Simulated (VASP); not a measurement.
# Al16CuN16 (a cell with a defect) in VASP: single point with PBE

Aim: the single point of Al16CuN16 (a cell with a defect) with PBE.

Program: VASP 6.6.1. These are calculated values, not measurements. Logs are shortened: lines on timing, memory, paths and dates and some standing lists are left out, and cuts for length are marked.

### 1 The cell of the first run

The cell holds a defect, 33 atoms: a = 6.260 Å, b = 6.260 Å, c = 10.035 Å, α = 90.00°, β = 90.00°, γ = 120.00°.

### 2 Single point, PBE

Contents of INCAR:

```
ALGO     = Normal         # electronic algorithm
EDIFF    = 1E-6           # SCF threshold, eV
ENCUT    = 520            # plane-wave cutoff, eV
GGA      = PE             # functional
GGA_COMPAT= F            
ISIF     = 2              # what is computed and relaxed
ISMEAR   = -1             # smearing method
LASPH    = T              # aspherical terms in the spheres
LCHARG   = F              # write CHGCAR
LREAL    = Auto         
LWAVE    = F              # write WAVECAR
NBANDS   = 92             # bands
NELECT   = 138.0        
NELM     = 120            # most SCF steps
PREC     = Accurate       # precision mode
SIGMA    = 0.01           # smearing width, eV
```

Contents of KPOINTS:

```
Automatic mesh
0
Gamma
  1 1 1
  0.25 0.25 0.25
```

Contents of POSCAR:

```
Al16CuN16
1.0
    6.2595139100      0.0000000600      0.0000000000
   -3.1297570100      5.4208980300      0.0000000000
    0.0000000000      0.0000000000     10.0348065900
Al N Cu
16 16 1
Direct
    0.3507347294      0.1757250895      0.2582581206
    0.1674690351      0.3344170777      0.5013412387
    0.3342312405      0.1671524302      0.7479848132
    0.1738334349      0.3466993934      0.9891717525
    0.3331646704      0.6677200956      0.2535942528
    0.1668095052      0.8342773476      0.5013607330
    0.3338171493      0.6671019529      0.7416903636
    0.1724792089      0.8284430646      0.9896913342
    0.8263946974      0.1743407227      0.2588473525
    0.6670432400      0.3341136779      0.5053995274
    0.8340359031      0.1668660722      0.7478730664
    0.6673949924      0.3335909624      0.9982081844
    0.8252970476      0.6503557397      0.2581947036
    0.6666221993      0.8336997592      0.5013410104
    0.8337927911      0.6667286789      0.7480083824
    0.6542902499      0.8271212018      0.9892369530
    0.3345420364      0.1695407230      0.4429293904
    0.1770291944      0.3433977187      0.1897048165
    0.3342358425      0.1695921798      0.9383265258
    0.1679567318      0.3313350065      0.6894947763
    0.3322387822      0.6687923246      0.4415640177
    0.1721698648      0.8288557839      0.1896637257
    0.3321832036      0.6687773804      0.9306738507
    0.1676229567      0.8332558649      0.6896084764
    0.8319876153      0.1692687817      0.4432204387
    0.6691839013      0.3317582116      0.1887244811
    0.8321383713      0.1687877857      0.9377879404
    0.6684737721      0.3324505711      0.6915584992
    0.8314647742      0.6666684510      0.4428978469
    0.6573551809      0.8236920953      0.1895999439
    0.8313310071      0.6667173246      0.9383489195
    0.6694639838      0.8329013904      0.6894722688
   -0.0008389090      0.0022514611      0.1273278169
```

Potentials or basis: VASP PAW PBE potentials, release 64 (Al, N, Cu).

Run with:

```
$ cat potpaw_PBE.64/Al/POTCAR potpaw_PBE.64/N/POTCAR potpaw_PBE.64/Cu/POTCAR > POTCAR
$ mpirun -np 1 vasp_std > vasp.out
```

OUTCAR:

```text
EDIFF = 1E-6
   ENCUT = 520
   GGA = PE
   ISIF = 2
   ISMEAR = -1
   LASPH = T
   LREAL = Auto
   NELECT = 138.0
   NELM = 120
   PREC = Accurate

 ion  position               nearest neighbor table
   1  0.351  0.176  0.258-  17 1.86  26 1.86  18 1.97  22 2.00  33 2.31  13 2.97   9 2.98  10 3.02
                             6 3.06   2 3.06  12 3.12   5 3.13   5 3.14   9 3.28   8 3.29  13 3.29
   2  0.167  0.334  0.501-  20 1.89  17 1.89  21 1.91  25 1.91   7 3.01   9 3.06  11 3.06   1 3.06
                             3 3.07   5 3.07  14 3.12  10 3.13   6 3.13   6 3.13  10 3.13  14 3.13
   3  0.334  0.167  0.748-  20 1.89  28 1.90  24 1.90  19 1.91  10 3.03   8 3.04   4 3.04   6 3.06
                             2 3.07  12 3.09  15 3.13   7 3.13  11 3.13  11 3.13   7 3.13  15 3.13
   4  0.174  0.347  0.989-  23 1.84  19 1.90  27 1.92  18 2.01  33 2.33  16 3.01   8 3.02   7 3.03
                             3 3.04  11 3.04  12 3.13  12 3.13   5 3.17   8 3.24  16 3.25   1 3.29
   5  0.333  0.668  0.254-  22 1.86  30 1.87  18 1.87  21 1.89   6 3.07   2 3.07  14 3.07  13 3.13
                             1 3.13   9 3.13   9 3.13   1 3.14  13 3.14   8 3.17  16 3.17   4 3.17
   6  0.167  0.834  0.501-  24 1.89  21 1.89  17 1.91  29 1.91   7 3.02   3 3.06   1 3.06  15 3.06
                            13 3.06   5 3.07   2 3.13  14 3.13  10 3.13  10 3.13  14 3.13   2 3.13
   7  0.334  0.667  0.742-  24 1.88  32 1.89  20 1.89  23 1.90   2 3.01  14 3.01   6 3.02   4 3.03
                            16 3.03   8 3.04  15 3.13   3 3.13  11 3.13  11 3.13   3 3.13  15 3.13
   8  0.172  0.828  0.990-  23 1.83  31 1.92  19 1.92  22 2.01  33 2.33   4 3.02  16 3.02   7 3.04
                            15 3.04   3 3.04  12 3.13  12 3.13   5 3.17  16 3.24   4 3.24  13 3.29
   9  0.826  0.174  0.259-  26 1.85  25 1.85  18 2.02  30 2.02  33 2.29   1 2.98  13 2.98  10 3.02
[... 19 lines left out ...]
  21  0.332  0.669  0.442-   5 1.89   6 1.89   2 1.91  14 1.91
  22  0.172  0.829  0.190-   5 1.86  33 1.98  13 2.00   1 2.00   8 2.01
  23  0.332  0.669  0.931-   8 1.83   4 1.84  16 1.84   7 1.90
  24  0.168  0.833  0.690-   7 1.88   6 1.89  15 1.90   3 1.90
  25  0.832  0.169  0.443-   9 1.85  10 1.89   2 1.91  14 1.91
  26  0.669  0.332  0.189-   9 1.85   1 1.86  13 1.86  12 1.91
  27  0.832  0.169  0.938-  12 1.89  11 1.91   4 1.92  16 1.92
  28  0.668  0.332  0.692-  10 1.87  11 1.88   3 1.90  15 1.90
  29  0.831  0.667  0.443-  13 1.86  14 1.89  10 1.91   6 1.91
  30  0.657  0.824  0.190-   5 1.87  33 1.96  13 1.97  16 2.01   9 2.02
  31  0.831  0.667  0.938-  16 1.90  12 1.90  15 1.91   8 1.92
  32  0.669  0.833  0.689-  15 1.89  14 1.89   7 1.89  11 1.90
  33  0.999  0.002  0.127-  18 1.95  30 1.96  22 1.98   9 2.29   1 2.31  13 2.32   4 2.33  16 2.33
                             8 2.33

  LATTYP: Found a hexagonal cell.
 ALAT       =     6.2595139100
 C/A-ratio  =     1.6031287308

  Lattice vectors:

 A1 = (   6.2595139100,   0.0000000600,   0.0000000000)
 A2 = (  -3.1297570100,   5.4208980300,   0.0000000000)
 A3 = (   0.0000000000,   0.0000000000,  10.0348065900)

Analysis of symmetry for initial positions (statically):
=====================================================================
 Subroutine PRICEL returns:
 Original cell was already a primitive cell.

 Routine SETGRP: Setting up the symmetry group for a
 hexagonal supercell.

 Subroutine GETGRP returns: Found  1 space group operations
 (whereof  1 operations were pure point group operations)
 out of a pool of 24 trial point group operations.

The static configuration has the point symmetry C_1 .

Analysis of symmetry for dynamics (positions and initial velocities):
=====================================================================
 Subroutine PRICEL returns:
 Original cell was already a primitive cell.

 Routine SETGRP: Setting up the symmetry group for a
 hexagonal supercell.

 Subroutine GETGRP returns: Found  1 space group operations
 (whereof  1 operations were pure point group operations)
 out of a pool of 24 trial point group operations.

The dynamic configuration has the point symmetry C_1 .

 Subroutine INISYM returns: Found  1 space group operations
 (whereof  1 operations are pure point group operations),
 and found     1 'primitive' translations

----------------------------------------------------------------------------------------

                                     Primitive cell

  volume of cell :     340.5029

[... 46 lines left out ...]
                 2           2
                 3           3
                 4           4
                 5           5
                 6           6
[... 25 lines left out ...]
                32          32
                33          33

----------------------------------------------------------------------------------------

 KPOINTS: Automatic mesh

Automatic generation of k-mesh.
 Grid dimensions read from file:
 generate k-points for:    1    1    1

 Generating k-lattice:

  Cartesian coordinates                     Fractional coordinates (reciprocal lattice)
     0.159756813  0.092235641  0.000000000     1.000000000  0.000000000  0.000000000
    -0.000000002  0.184471279  0.000000000     0.000000000  1.000000000  0.000000000
     0.000000000  0.000000000  0.099653141     0.000000000  0.000000000  1.000000000

  Length of vectors
     0.184471279  0.184471279  0.099653141

  Shift w.r.t. Gamma in fractional coordinates (k-lattice)
     0.250000000  0.250000000  0.250000000

 Subroutine IBZKPT returns following result:
 ===========================================

 Found      6 irreducible k-points:

 Following reciprocal coordinates:
            Coordinates               Weight
  0.250000  0.250000  0.250000      2.000000
 -0.250000  0.500000  0.250000      2.000000
  0.500000  0.250000  0.250000      2.000000
 -0.250000 -0.250000  0.250000      2.000000
  0.250000  0.500000  0.250000      2.000000
  0.500000 -0.250000  0.250000      2.000000
   k-points           NKPTS =      6   k-points in BZ     NKDIM =      6   number of bands    NBANDS=     92
   number of dos      NEDOS =    301   number of ions     NIONS =     33
   total plane-waves  NPLWV = 184320
   dimension x,y,z NGX =    48 NGY =   48 NGZ =   80
   dimension x,y,z NGXF=    96 NGYF=   96 NGZF=  160
   ions per type =              16  16   1
   NGX,Y,Z   is equivalent  to a cutoff of  12.75, 12.75, 13.25 a.u.
   NGXF,Y,Z  is equivalent  to a cutoff of  25.50, 25.50, 26.51 a.u.
 SYSTEM =  unknown system
   PREC   = accura    normal or accurate (medium, high low for compatibility)
   ISTART =      0    job   : 0-new  1-cont  2-samecut
   ICHARG =      2    charge: 1-file 2-atom 10-const
   ISPIN  =      1    spin polarized calculation?
   LNONCOLLINEAR =      F non collinear calculations
   LSORBIT =      F    spin-orbit coupling
   LASPH  =      T    aspherical Exc in radial PAW
   ENCUT  =  520.0 eV  38.22 Ry    6.18 a.u.  11.64 11.64 18.66*2*pi/ulx,y,z
   NELM   =    120;   NELMIN=  2; NELMDL= -5     # of ELM steps
   EDIFF  = 0.1E-05   stopping-criterion for ELM
   LREAL  =      T    real-space projection
   EDIFFG = 0.1E-04   stopping-criterion for IOM
   NSW    =      0    number of steps for IOM
   IBRION =     -1    ionic relax: 0-MD 1-quasi-New 2-CG
   NFREE  =      0    steps in history (QN), initial steepest desc. (CG)
   ISIF   =      2    stress and relaxation
   ISYM   =      2    0-nonsym 1-usesym 2-fastsym
   POTIM  = 0.5000    time-step for ionic-motion
   TEBEG  =    0.0;   TEEND  =   0.0 temperature during run
   PSTRESS=    0.0 pullay stress
   NELECT =     138.0000    total number of electrons
   NUPDOWN=      -1.0000    fix difference up-down
   EMIN   =  10.00;   EMAX   =-10.00  energy-range for DOS
   EFERMI =   0.00;   METHOD = LEGACY
   ISMEAR =    -1;   SIGMA  =   0.01  broadening in eV -4-tet -1-fermi 0-gaus
   EFERMI_NEDOS =   21; number of points for ismear=-14 and -15
   IALGO  =     38    algorithm
   IMIX   =      4    mixing-type and parameters
     AMIX     =   0.40;   BMIX     =  1.00
     AMIX_MAG =   1.60;   BMIX_MAG =  1.00
  volume/ion in A,a.u.               =      10.32        69.63
  Fermi-wavevector in a.u.,A,eV,Ry     =   1.211512  2.289425 19.970092  1.467760
  Thomas-Fermi vector in A             =   2.347025
   LORBIT       =      0    0 simple, 1 ext, 2 COOP (PROOUT), +10 PAW based schemes
   GGA     = PE    functional components
[... 5 lines left out ...]
 non-spin polarized calculation
  energy-cutoff  :      520.00
  volume of cell :      340.50
 maximum number of plane-waves:      9148
 NGX is ok and might be reduce to    48

 number of electron     137.9999994 magnetization

 Free energy of the ion-electron system (eV)
  ---------------------------------------------------
  ext. energy  EPLUGINS =         0.00000000
  ---------------------------------------------------
  free energy    TOTEN  =      -248.39876049 eV

  energy without entropy =     -248.39876049  energy(sigma->0) =     -248.39876049

 E-fermi :   7.0048     XC(G=0): -11.0193

 val. band max:        6.7204558638   @ k =   0.5000  -0.2500   0.2500
 cond. band min:      11.1079512561   @ k =   0.5000   0.2500   0.2500
 fundamental gap:      4.3874953922
 Fermi energy:         7.0048411432

 k-point     1 :       0.2500    0.2500    0.2500
  band No.  band energies     occupation
      1      -8.3780      2.00000
      2      -7.9117      2.00000
      3      -7.7727      2.00000
      4      -7.7178      2.00000
      5      -7.3772      2.00000
      6      -7.2933      2.00000
[... 493 lines left out ...]
     80      13.2776      0.00000
     81      13.3176      0.00000
 [bands above 81 left out]

------------------------ aborting loop because EDIFF is reached ----------------------------------------

  FORCE on cell =-STRESS in cart. coord.  units (eV):
  Direction    XX          YY          ZZ          XY          YZ          ZX
  --------------------------------------------------------------------------------------
  -------------------------------------------------------------------------------------
  Total        0.5851670     -1.3749092      7.5440321     -1.6951306      0.0509513     -0.0905312
  in kB        2.7534016     -6.4693962     35.4971309     -7.9761422      0.2397427     -0.4259786
  external PRESSURE =      10.5937121 kB  Pullay stress =       0.0000000 kB

 VOLUME and BASIS-vectors are now :
 -----------------------------------------------------------------------------
  energy-cutoff  :      520.00
  volume of cell :      340.50
      direct lattice vectors                 reciprocal lattice vectors
     6.259513910  0.000000060  0.000000000     0.159756813  0.092235641  0.000000000
    -3.129757010  5.420898030  0.000000000    -0.000000002  0.184471279  0.000000000
     0.000000000  0.000000000 10.034806590     0.000000000  0.000000000  0.099653141

 POSITION                                       TOTAL-FORCE (eV/Angst)
 -----------------------------------------------------------------------------------
      1.64545      0.95259      2.59157         0.097339     -0.046019     -0.007883
      0.00163      1.81284      5.03086        -0.114423      0.062055      0.001746
      1.56898      0.90612      7.50588         0.121154     -0.074851      0.015676
      0.00303      1.87942      9.92615        -0.117052      0.081727     -0.001370
     -0.00435      3.61964      2.54477         0.142907     -0.087264      0.006050
     -1.56694      4.52253      5.03106        -0.121076      0.065044      0.007726
[... 25 lines left out ...]
      1.58374      4.51507      6.91872        -0.179547      0.107419      0.007506
      6.24722      0.01221      1.27771         0.104562     -0.082637     -0.044770
 -----------------------------------------------------------------------------------
    total drift:                               -0.001777      0.006399     -0.016078

  FREE ENERGIE OF THE ION-ELECTRON SYSTEM (eV)
  ---------------------------------------------------
  free  energy   TOTEN  =      -248.3987604931 eV

  energy  without entropy=     -248.3987604931  energy(sigma->0) =     -248.39876049
```

It took 7.7 min on 1 thread of Intel Xeon 8481C, shared host; peak memory 0.5 GiB.

Results:

* Free energy: -248.3988 eV
* Largest force: 0.302 eV/Å

Forces on the atoms (eV/Å):
```
Al   0.097 -0.046 -0.008
Al  -0.114  0.062  0.002
Al   0.121 -0.075  0.016
Al  -0.117  0.082 -0.001
Al   0.143 -0.087  0.006
Al  -0.121  0.065  0.008
Al   0.125 -0.076  0.009
Al  -0.117  0.069  0.002
Al   0.098 -0.053 -0.004
Al  -0.105  0.062  0.000
Al   0.119 -0.073 -0.021
Al  -0.132  0.073  0.010
Al   0.090 -0.065 -0.006
Al  -0.108  0.068  0.003
Al   0.119 -0.070  0.011
Al  -0.132  0.059 -0.001
N    0.160 -0.101  0.003
N   -0.282  0.103  0.027
N    0.181 -0.127 -0.028
N   -0.182  0.113  0.003
N    0.176 -0.100 -0.006
N   -0.119  0.064 -0.045
N    0.188 -0.107  0.004
N   -0.188  0.111 -0.016
N    0.161 -0.104  0.001
N   -0.162  0.098  0.000
N    0.173 -0.099  0.068
N   -0.174  0.104 -0.001
N    0.178 -0.094  0.002
N   -0.206  0.214  0.030
N    0.204 -0.094 -0.031
N   -0.180  0.107  0.008
Cu   0.105 -0.083 -0.045
```

Levels at points of the mesh, in eV from the Fermi level:
| k point | band 67 | band 68 | band 69 | band 70 | band 71 | band 72 |
| --- | --- | --- | --- | --- | --- | --- |
| (0.25, 0.25, 0.25) | -0.91 | -0.57 | -0.29 | 4.14 | 4.89 | 5.12 |

Caveat: the k points lie up to 0.58 Å⁻¹ apart; the cell carries a net charge on a neutralising background, which shifts energy and pressure; the cell is charged against a uniform background, so pressure and absolute levels hang on convention.
